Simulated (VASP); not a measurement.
A run of VASP 6.6.1:

INCAR

```
SYSTEM = MgSe
PREC     = Accurate       ! precision mode
ENCUT    = 600            ! plane-wave cutoff, eV
EDIFF    = 1E-6           ! SCF threshold, eV
ISMEAR   = 0              ! smearing method
SIGMA    = 0.15           ! smearing width, eV
LREAL    = .False.        ! projectors in reciprocal space
LASPH    = .True.         ! aspherical terms in the spheres
NELM     = 120            ! most SCF steps
ALGO     = Normal         ! electronic algorithm
ISIF     = 2              ! what is computed and relaxed
LWAVE    = .False.        ! write WAVECAR
LCHARG   = .False.        ! write CHGCAR
GGA      = PE             ! functional
NBANDS   = 11             ! bands
GGA_COMPAT= .False.
```

The input KPOINTS:

```
Automatic mesh
0
Gamma
  4 4 4
  0 0 0
```

Contents of POSCAR:

```
MgSe
1.0
    0.0000000000      2.9941274533      2.9941274533
    2.9941274533      0.0000000000      2.9941274533
    2.9941274533      2.9941274533      0.0000000000
Mg Se
1 1
Direct
    0.0000000000      0.0000000000      0.0000000000
    0.2500000000      0.2500000000      0.2500000000
```

Potentials or basis: VASP PAW PBE potentials, release 64 (Mg, Se).

Launch:

```console
$ cat potpaw_PBE.64/Mg/POTCAR potpaw_PBE.64/Se/POTCAR > POTCAR
$ mpirun -np 1 vasp_std > vasp.out
```

Hardware: 1 thread of Intel(R) Xeon(R) Platinum 8559C (Emerald Rapids), on a shared host.

How long does it take, and how much memory?

Wall time 8.7 s on 1 thread of Intel(R) Xeon(R) Platinum 8559C (Emerald Rapids), with other jobs on the host, peak memory 0.2 GiB. Counts: scf iterations 13, k points 8.
